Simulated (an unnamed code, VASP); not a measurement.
## One calculation of Ge, two programs

Contents of INCAR:

```
  PREC = Accurate
  ENCUT = 520
  EDIFF = 1E-6
  ISMEAR = 0
  SIGMA = 0.1
  LREAL = False
  LASPH = True
  NELM = 80
  ALGO = Normal
  ISIF = 2
  LWAVE = False
  LCHARG = False
  LDIPOL = True
  IDIPOL = 3
  DIPOL = 0.5 0.5 0.500
  GGA = PE
  IVDW = 12
  NBANDS = 21
```

File KPOINTS:

```
regular mesh
0
Gamma
  12 12 1
```

Contents of POSCAR:

```
Ge
1.0
    4.0950000000      0.0000000000      0.0000000000
   -2.0475000000      3.5463740285      0.0000000000
    0.0000000000      0.0000000000     28.0000000000
Ge
2
Direct
    0.3333333333      0.6666666667      0.5130892857
    0.6666666667      0.3333333333      0.4869107143
```

Input for the unnamed code:

```yaml
crystal:
  lattice:
    - [4.095, 0.0, 0.0]
    - [-2.0475, 3.5463740285, 0.0]
    - [0.0, 0.0, 28.0]
  atoms:
    - { symbol: Ge, position: [0.3333333333, 0.6666666667, 0.5130892857] }
    - { symbol: Ge, position: [0.6666666667, 0.3333333333, 0.4869107143] }
  periodic: [true, true, false]
basis:
  ecutwfc: 420
kpoints:
  mp_grid: { grid: [12, 12, 1] }
hamiltonian:
  xc: pbe
  pseudopotentials: { kind: paw, paw: { folder: soft_1 } }
  dispersion: d3bj
scf:
  occupations: { method: gaussian, width: 0.1 }
output:
  forces: true
  stress: true
  eigenvalues: true
  write_density: true
  write_potential: true
  elf: true
  volumetric_format: npy
```

Alike in both runs: task single point; functional PBE; dispersion D3(BJ); k mesh 12 × 12 × 1; occupations gaussian, width 0.1 eV; no spin polarisation.

|  | VASP | unnamed code |
| --- | --- | --- |
| version | VASP 6.6.1 | unnamed code |
| potentials or method | VASP PAW PBE potentials, release 64 (Ge_d) | scalar-relativistic, plane waves, PAW |
| plane-wave cutoff (eV) | 520 | 420 |
| valence electrons in the cell | 28 | 28 |

```csv
,VASP,unnamed code,unnamed code less VASP
gap on the k mesh at the Fermi level (eV),none,none,-
rms of the force components (eV/Å),0.156,0.158,+0.0015
```

Atom by atom the forces differ by 0.002 eV/Å (rms over components). A gap of «none» marks a metal or a gap that the smearing closes. The unnamed code's warnings: xc potential rough in thin density.

How long it took:

|  | unnamed code | VASP |
| --- | --- | --- |
| wall time | 21 s | not given |
| run on | 1 thread | 1 core |
| processor | Arm Neoverse N1 | Intel Xeon 8259CL |
| launch command | `dft run input.yaml --threads 1 --pin off --max-ram 3072MiB --backend cpu --events-out ev --progress --plain --runs-dir out` | `mpirun -np 1 vasp_std > vasp.out` |

Each time is that of a single run on a shared host, so it is rough. A time includes anything else that the run computed. The unnamed code was a development build.
